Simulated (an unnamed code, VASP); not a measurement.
## Ca in VASP and in the unnamed code

INCAR

```
  PREC = Accurate
  ENCUT = 520
  EDIFF = 1E-6
  ISMEAR = 0
  SIGMA = 0.1
  LREAL = F
  LASPH = T
  NELM = 60
  ALGO = Fast
  ISIF = 2
  LWAVE = F
  LCHARG = F
  GGA = PE
  NBANDS = 17
```

File KPOINTS:

```
regular mesh
0
Gamma
  10 10 6
```

POSCAR

```
Ca
1.0
    2.0991329560     -3.5589151224     -0.1111004387
    2.0991329560      3.5589151224      0.1111004387
    0.0000000000      0.2129781361      6.2910564967
Ca
2
Direct
    0.8415201361      0.1584798639      0.2359393399
    0.1584798639      0.8415201361      0.7640606601
```

Input for the unnamed code:

```yaml
crystal:
  lattice:
    - [2.099132956, -3.5589151224, -0.1111004387]
    - [2.099132956, 3.5589151224, 0.1111004387]
    - [0.0, 0.2129781361, 6.2910564967]
  atoms:
    - { symbol: Ca, position: [0.8415201361, 0.1584798639, 0.2359393399] }
    - { symbol: Ca, position: [0.1584798639, 0.8415201361, 0.7640606601] }
basis:
  ecutwfc: 420
kpoints:
  mp_grid: { grid: [10, 10, 6] }
hamiltonian:
  xc: pbe
scf:
  occupations: { method: gaussian, width: 0.1 }
output:
  forces: true
  stress: true
  eigenvalues: true
  write_density: true
  write_potential: true
  elf: true
  volumetric_format: npy
```

Alike in both runs: task single point; functional PBE; k mesh 10 × 10 × 6; occupations gaussian, width 0.1 eV; no spin polarisation.

|  | VASP | unnamed code |
| --- | --- | --- |
| version | VASP 6.6.1 | unnamed code |
| potentials or method | VASP PAW PBE potentials, release 64 (Ca_sv) | scalar-relativistic, plane waves, PAW |
| plane-wave cutoff (eV) | 520 | 420 |
| valence electrons in the cell | 20 | 20 |

|  | VASP | unnamed code | unnamed code less VASP |
| --- | --- | --- | --- |
| gap on the k mesh at the Fermi level (eV) | none | none | - |
| pressure (GPa) | -1.3 | -1.3 | +0.01 |
| traceless stress, the component that is largest in VASP (GPa) | 1.22 | 1.22 | -0.001 |
| rms of the force components (eV/Å) | 0.152 | 0.152 | 0.0000 |

Atom by atom the forces differ by 0.000 eV/Å (rms over components). A gap of «none» marks a metal or a gap that the smearing closes.

Run times:

- unnamed code: 28 s of wall time on 1 thread (processor not recorded), started by `dft run input.yaml --threads 1 --pin off --max-ram 1331MiB --backend cpu --events-out ev --progress --plain --runs-dir out`.

Each time is that of a single run on a shared host, so it is rough. A time includes anything else that the run computed. The unnamed code was a development build.
